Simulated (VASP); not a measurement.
# TePtS in VASP: single point with HSE06

Aim: the single point of TePtS with HSE06.

All numbers are computed with VASP 6.6.1; they aren't measurements. Logs are shortened: lines on timing, memory, paths and dates and some standing lists are left out, and cuts for length are marked.

## 1. The cell of the first run

The cell holds a slab with vacuum, 3 atoms: a = 3.774 Å, b = 3.741 Å, c = 30.106 Å, α = 90.00°, β = 90.00°, γ = 119.14°.

## 2. Single point, HSE06 (shear xy strain +2.0%)

File POSCAR:

```
TePtS
1.0
    3.7733890994      0.0377338910      0.0000000000
   -1.8540160415      3.2489838729      0.0000000000
    0.0000000000      0.0000000000     30.1057745008
Pt S Te
1 1 1
Direct
    0.0008246515      0.0000104889      0.3015233684
    0.3363182764      0.6665981027      0.3415021095
    0.6628570720      0.3333914084      0.2538124361
```

File INCAR.step1:

```
PREC = Accurate ; ENCUT = 520
EDIFF = 1E-5 ; ISMEAR = 0
SIGMA = 0.01 ; LREAL = False
LASPH = True ; NELM = 60
ALGO = Normal ; ISIF = 2
LWAVE = True ; LCHARG = False
LDIPOL = True ; IDIPOL = 3
DIPOL = 0.5 0.5 0.299 ; GGA = PE
NBANDS = 18 ; KPAR = 2
```

File INCAR.step2:

```
PREC = Accurate ; ENCUT = 520
EDIFF = 1E-6 ; ISMEAR = 0
SIGMA = 0.01 ; LREAL = False
LASPH = True ; NELM = 60
ALGO = Normal ; ISIF = 2
LWAVE = False ; LCHARG = False
LDIPOL = True ; IDIPOL = 3
DIPOL = 0.5 0.5 0.299 ; GGA = PE
LHFCALC = True ; HFSCREEN = 0.2079
PRECFOCK = Normal ; ISTART = 1
NBANDS = 18 ; KPAR = 2
```

File KPOINTS:

```
Automatic mesh
0
Gamma
  6 6 1
```

Potentials or basis: VASP PAW PBE potentials, release 64 (Pt, S, Te).

The run is started by

```
$ cat potpaw_PBE.64/Pt/POTCAR potpaw_PBE.64/S/POTCAR potpaw_PBE.64/Te/POTCAR > POTCAR
$ cp INCAR.step1 INCAR
$ mpirun -np 2 vasp_std > vasp.out
$ cp INCAR.step2 INCAR
$ mpirun -np 2 vasp_std > vasp.out
```

OUTCAR:

```text
PREC = Accurate
   ENCUT = 520
   EDIFF = 1E-6
   ISMEAR = 0
   LREAL = False
   LASPH = True
   NELM = 60
   ISIF = 2
   GGA = PE
   LHFCALC = True
   HFSCREEN = 0.2079
   PRECFOCK = Normal
   ISTART = 1

 ion  position               nearest neighbor table
   1  0.001  0.000  0.302-   2 2.48   2 2.49   2 2.50   3 2.61   3 2.61   3 2.61
   2  0.336  0.667  0.342-   1 2.48   1 2.49   1 2.50
   3  0.663  0.333  0.254-   1 2.61   1 2.61   1 2.61

  Warning from LATTYP: Monoclinic adjustment (A1->A3, A2->A1, A3->A2)!
  LATTYP: Found a simple monoclinic cell.
 ALAT       =     3.7407581703
 B/A-ratio  =     8.0480408330
 C/A-ratio  =     1.0087735139
 COS(beta)  =    -0.4869160342

  Lattice vectors:

 A1 = (  -1.8540160415,   3.2489838729,   0.0000000000)
 A2 = (   0.0000000000,   0.0000000000,  30.1057745008)
 A3 = (   3.7733890994,   0.0377338910,   0.0000000000)

Analysis of symmetry for initial positions (statically):
=====================================================================
 Subroutine PRICEL returns:
 Original cell was already a primitive cell.

 Routine SETGRP: Setting up the symmetry group for a
 simple monoclinic supercell.

 Subroutine GETGRP returns: Found  1 space group operations
 (whereof  1 operations were pure point group operations)
 out of a pool of  4 trial point group operations.

The static configuration has the point symmetry C_1 .

Analysis of symmetry for dynamics (positions and initial velocities):
=====================================================================
 Subroutine PRICEL returns:
 Original cell was already a primitive cell.

 Routine SETGRP: Setting up the symmetry group for a
 simple monoclinic supercell.

 Subroutine GETGRP returns: Found  1 space group operations
 (whereof  1 operations were pure point group operations)
 out of a pool of  4 trial point group operations.

The dynamic configuration has the point symmetry C_1 .

 Subroutine INISYM returns: Found  1 space group operations
 (whereof  1 operations are pure point group operations),
 and found     1 'primitive' translations

----------------------------------------------------------------------------------------

                                     Primitive cell

  volume of cell :     371.1933

  direct lattice vectors                    reciprocal lattice vectors
     3.773389099  0.037733891  0.000000000     0.263510045  0.150370660  0.000000000
    -1.854016041  3.248983873  0.000000000    -0.003060421  0.306042125  0.000000000
     0.000000000  0.000000000 30.105774501     0.000000000  0.000000000  0.033216219

  length of vectors
     3.773577764  3.740758170 30.105774501     0.303395582  0.306057427  0.033216219

  position of ions in fractional coordinates (direct lattice)
     0.000824651  0.000010489  0.301523368
     0.336318276  0.666598103  0.341502109
     0.662857072  0.333391408  0.253812436

  ion indices of the primitive-cell ions
   primitive index   ion index
                 1           1
                 2           2
                 3           3

----------------------------------------------------------------------------------------

 KPOINTS: Automatic mesh

Automatic generation of k-mesh.
 Grid dimensions read from file:
 generate k-points for:    6    6    1

 Generating k-lattice:

  Cartesian coordinates                     Fractional coordinates (reciprocal lattice)
     0.043918341  0.025061777  0.000000000     0.166666667  0.000000000  0.000000000
    -0.000510070  0.051007021  0.000000000     0.000000000  0.166666667  0.000000000
     0.000000000  0.000000000  0.033216219     0.000000000  0.000000000  1.000000000

  Length of vectors
     0.050565930  0.051009571  0.033216219

  Shift w.r.t. Gamma in fractional coordinates (k-lattice)
     0.000000000  0.000000000  0.000000000

 Subroutine IBZKPT returns following result:
 ===========================================

 Found     20 irreducible k-points:

 Following reciprocal coordinates:
            Coordinates               Weight
  0.000000  0.000000  0.000000      1.000000
  0.166667 -0.000000  0.000000      2.000000
  0.333333  0.000000  0.000000      2.000000
  0.500000  0.000000  0.000000      1.000000
  0.000000  0.166667  0.000000      2.000000
  0.166667  0.166667  0.000000      2.000000
[... 12 lines left out ...]
  0.333333  0.500000  0.000000      2.000000
  0.500000  0.500000  0.000000      1.000000
   k-points           NKPTS =     20   k-points in BZ     NKDIM =     36   number of bands    NBANDS=     18
   number of dos      NEDOS =    301   number of ions     NIONS =      3
   total plane-waves  NPLWV = 175616
   dimension x,y,z NGX =    28 NGY =   28 NGZ =  224
   dimension x,y,z NGXF=    56 NGYF=   56 NGZF=  448
   ions per type =               1   1   1
   NGX,Y,Z   is equivalent  to a cutoff of  12.34, 12.44, 12.37 a.u.
   NGXF,Y,Z  is equivalent  to a cutoff of  24.67, 24.89, 24.74 a.u.
 SYSTEM =  unknown system
   PREC   = accura    normal or accurate (medium, high low for compatibility)
   ISTART =      1    job   : 0-new  1-cont  2-samecut
   ICHARG =      0    charge: 1-file 2-atom 10-const
   ISPIN  =      1    spin polarized calculation?
   LNONCOLLINEAR =      F non collinear calculations
   LSORBIT =      F    spin-orbit coupling
   LASPH  =      T    aspherical Exc in radial PAW
   ENCUT  =  520.0 eV  38.22 Ry    6.18 a.u.   7.02  6.96 55.98*2*pi/ulx,y,z
   NELM   =     60;   NELMIN=  2; NELMDL=  0     # of ELM steps
   EDIFF  = 0.1E-05   stopping-criterion for ELM
   LREAL  =      F    real-space projection
   EDIFFG = 0.1E-04   stopping-criterion for IOM
   NSW    =      0    number of steps for IOM
   IBRION =     -1    ionic relax: 0-MD 1-quasi-New 2-CG
   NFREE  =      0    steps in history (QN), initial steepest desc. (CG)
   ISIF   =      2    stress and relaxation
   ISYM   =      3    0-nonsym 1-usesym 2-fastsym
   POTIM  = 0.5000    time-step for ionic-motion
   TEBEG  =    0.0;   TEEND  =   0.0 temperature during run
   PSTRESS=    0.0 pullay stress
   NELECT =      22.0000    total number of electrons
   NUPDOWN=      -1.0000    fix difference up-down
   EMIN   =  10.00;   EMAX   =-10.00  energy-range for DOS
   EFERMI =   0.00;   METHOD = LEGACY
   ISMEAR =     0;   SIGMA  =   0.01  broadening in eV -4-tet -1-fermi 0-gaus
   EFERMI_NEDOS =   21; number of points for ismear=-14 and -15
   IALGO  =     38    algorithm
   IMIX   =      1    mixing-type and parameters
     AMIX     =   0.40;   BMIX     =  1.00
     AMIX_MAG =   1.60;   BMIX_MAG =  1.00
  volume/ion in A,a.u.               =     123.73       834.98
  Fermi-wavevector in a.u.,A,eV,Ry     =   0.638287  1.206187  5.543145  0.407410
  Thomas-Fermi vector in A             =   1.703577
   LORBIT       =      0    0 simple, 1 ext, 2 COOP (PROOUT), +10 PAW based schemes
   GGA     = PE    functional components
   LHFCALC =     T    Hartree Fock is set to
   PRECFOCK=normal    Normal, Fast or Accurate (Low or Medium for compatibility)
   ENCUT4O =  -1.0   cutoff for four orbital integrals eV
   NKREDX  =     1    reduce k-point grid by
   NKREDY  =     1    reduce k-point grid by
   NKREDZ  =     1    reduce k-point grid by
   AEXX    =    0.2500 exact exchange contribution
   HFSCREEN=    0.2079 screening length (either q_TF or 0.3 A-1)
   HFSCREENC=   0.2079 screening length for correlation (either q_TF or 0.3 A-1)
   ENCUTFOCK=  -1.0 apply spherical cutoff to Coloumb kernel
   IVDW    =     0    specifies the selected vdW correction
   LEPSILON=     F    determine dielectric tensor
   LRPA    =     F    only Hartree local field effects (RPA)
 non-spin polarized calculation
 Gauss-broadening in eV      SIGMA  =   0.01
  energy-cutoff  :      520.00
  volume of cell :      371.19
 maximum number of plane-waves:     10040
  NGX = 24; NGY = 24; NGZ =180

 number of electron      21.9999998 magnetization

 dipolmoment           0.000000      0.000000      0.102282 electrons x Angstroem

 Free energy of the ion-electron system (eV)
  ---------------------------------------------------
  ext. energy  EPLUGINS =         0.00000000
  ---------------------------------------------------
  free energy    TOTEN  =       -17.19593629 eV

  energy without entropy =      -17.19593629  energy(sigma->0) =      -17.19593629

 E-fermi :  -3.6469     XC(G=0):  -1.9528

 val. band max:       -3.7453359256   @ k =   0.0000   0.0000   0.0000
 cond. band min:      -2.3406597323   @ k =   0.3333   0.3333   0.0000
 fundamental gap:      1.4046761934
 Fermi energy:        -3.6469095965

 k-point     1 :       0.0000    0.0000    0.0000
  band No.  band energies     occupation
      1     -18.6032      2.00000
      2     -16.2980      2.00000
      3      -9.7109      2.00000
      4      -9.6673      2.00000
      5      -9.6077      2.00000
      6      -7.7093      2.00000
[... 10 lines left out ...]
     17       2.4386      0.00000
     18       2.6322      0.00000

 k-point     2 :       0.1667   -0.0000    0.0000
  band No.  band energies     occupation
      1     -18.2902      2.00000
      2     -16.2862      2.00000
      3      -9.7904      2.00000
      4      -9.4150      2.00000
      5      -9.3329      2.00000
      6      -8.0110      2.00000
[... 10 lines left out ...]
     17       2.8447      0.00000
     18       3.1145      0.00000

 k-point     3 :       0.3333    0.0000    0.0000
  band No.  band energies     occupation
      1     -17.5880      2.00000
      2     -16.1861      2.00000
      3     -10.0068      2.00000
      4      -9.1140      2.00000
      5      -9.0911      2.00000
      6      -8.4166      2.00000
[... 328 lines left out ...]
 k-point    19 :       0.3333    0.5000    0.0000
  band No.  band energies     occupation
      1     -17.2244      2.00000
      2     -15.9237      2.00000
      3     -10.3084      2.00000
      4      -9.3426      2.00000
      5      -8.7335      2.00000
      6      -8.2859      2.00000
[... 10 lines left out ...]
     17       4.3514      0.00000
     18       4.5890      0.00000

 k-point    20 :       0.5000    0.5000    0.0000
  band No.  band energies     occupation
      1     -17.2118      2.00000
      2     -15.8990      2.00000
      3     -10.7995      2.00000
      4      -9.1541      2.00000
      5      -8.6993      2.00000
      6      -7.9692      2.00000
[... 10 lines left out ...]
     17       4.3164      0.00000
     18       4.9021      0.00000

------------------------ aborting loop because EDIFF is reached ----------------------------------------

 vacuum level on the upper side and lower side of the slab       (xc-potential included)         0.679        -0.831

  FORCE on cell =-STRESS in cart. coord.  units (eV):
  Direction    XX          YY          ZZ          XY          YZ          ZX
  --------------------------------------------------------------------------------------
  -------------------------------------------------------------------------------------
  Total       -1.0602415     -1.0590837     -0.8841819     -0.4310758      0.0000320      0.0020640
  in kB       -4.5763076     -4.5713103     -3.8163835     -1.8606471      0.0001382      0.0089089
  external PRESSURE =      -4.3213338 kB  Pullay stress =       0.0000000 kB

 VOLUME and BASIS-vectors are now :
 -----------------------------------------------------------------------------
  energy-cutoff  :      520.00
  volume of cell :      371.19
      direct lattice vectors                 reciprocal lattice vectors
     3.773389099  0.037733891  0.000000000     0.263510045  0.150370660  0.000000000
    -1.854016041  3.248983873  0.000000000    -0.003060421  0.306042125  0.000000000
     0.000000000  0.000000000 30.105774501     0.000000000  0.000000000  0.033216219

 POSITION                                       TOTAL-FORCE (eV/Angst)
 -----------------------------------------------------------------------------------
      0.00309      0.00007      9.07759        -0.003340     -0.000092      0.040284
      0.03318      2.17846     10.28119         0.002647      0.000109     -0.353153
      1.88310      1.10820      7.64122         0.000693     -0.000016      0.312869
 -----------------------------------------------------------------------------------
    total drift:                               -0.000003     -0.000241      0.000055

  FREE ENERGIE OF THE ION-ELECTRON SYSTEM (eV)
  ---------------------------------------------------
  free  energy   TOTEN  =       -17.1959362911 eV

  energy  without entropy=      -17.1959362911  energy(sigma->0) =      -17.19593629

 vacuum level on the upper side and lower side of the slab         2.879         1.339
```

Run time: 46 min. Hardware: 2 MPI ranks of Intel Xeon Platinum 8488C (Sapphire Rapids), shared host; peak memory 0.76 GiB.

Results:

```
Free energy            : -17.1959 eV
Largest force          : 0.353 eV/Å
Band gap on the k mesh : 1.40 eV (least direct gap 2.14 eV)
```

Forces on the atoms (eV/Å):
```
Pt  -0.003  0.000  0.040
S    0.003  0.000 -0.353
Te   0.001  0.000  0.313
```

Caveat: the cell differs from its parent crystal (shear xy strain +2.0%); the PAW data sets were made with another functional, which shifts forces and pressure a little; spin-orbit coupling is left out, which moves the levels of the heavy elements.
